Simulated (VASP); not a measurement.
Set up this calculation in VASP 6.6.1, as the native input.

```
Task                   : single point
Functional             : r2SCAN
Potentials or basis    : VASP PAW PBE potentials, release 64 (Y_sv, N)
Cutoff                 : 660 eV
k mesh                 : 8 × 8 × 8
Occupations            : fermi-dirac, width 0.02 eV
Spin                   : no spin polarisation
Dipole correction      : no
Further INCAR settings : ALGO = Normal; EDIFF = 1e-06; NBANDS = 15
```

Crystal: YN.

```
Y N
1.0
     2.98145    0.00000    0.00000
     0.00000    2.98145    0.00000
     0.00000    0.00000    2.98145
Y N
1 1
Cartesian
  0.0000 0.0000 0.0000
  1.4907 1.4907 1.4907
```

These files were run (other wordings do the same):

POSCAR

```
YN
1.0
    2.9814450357      0.0000000000      0.0000000000
    0.0000000000      2.9814450357      0.0000000000
    0.0000000000      0.0000000000      2.9814450357
Y N
1 1
Direct
    0.0000000000      0.0000000000      0.0000000000
    0.5000000000      0.5000000000      0.5000000000
```

INCAR.step1

```
SYSTEM = YN
  PREC = Accurate
  ENCUT = 660
  ISMEAR = -1
  SIGMA = 0.02
  LREAL = .FALSE.
  LASPH = .TRUE.
  NELM = 120
  NBANDS = 15
  GGA = PE
  ALGO = Normal
  EDIFF = 1E-5
  LWAVE = .TRUE.
  LCHARG = .FALSE.
  GGA_COMPAT = .FALSE.
```

INCAR.step2

```
SYSTEM = YN
  PREC = Accurate
  ENCUT = 660
  EDIFF = 1E-6
  ISMEAR = -1
  SIGMA = 0.02
  LREAL = .FALSE.
  LASPH = .TRUE.
  NELM = 120
  ALGO = Normal
  ISIF = 2
  LWAVE = .FALSE.
  LCHARG = .TRUE.
  METAGGA = R2SCAN
  LMIXTAU = .TRUE.
  LELF = .TRUE.
  LVHAR = .TRUE.
  NBANDS = 15
  ISTART = 1
  GGA_COMPAT = .FALSE.
```

KPOINTS

```
Automatic mesh
0
G
  8 8 8
  0 0 0
```

Potentials or basis: VASP PAW PBE potentials, release 64 (Y_sv, N).

The run is started by

```bash
$ cat potpaw_PBE.64/Y_sv/POTCAR potpaw_PBE.64/N/POTCAR > POTCAR
$ cp INCAR.step1 INCAR
$ mpirun -np 1 vasp_std > vasp.out
$ cp INCAR.step2 INCAR
$ mpirun -np 1 vasp_std > vasp.out
```

It gave:

```json
{"Pressure": "0.4 GPa", "Band gap on the k mesh": "zero (bands 8 and 9 overlap by 0.53 eV)"}
```

Caveat: the PAW data sets were made with another functional, which shifts forces and pressure a little.

Run time: 99 s on 1 thread of AMD EPYC 7R43 64-Core Processor (Zen 3), on a shared host, peak memory 0.16 GiB.
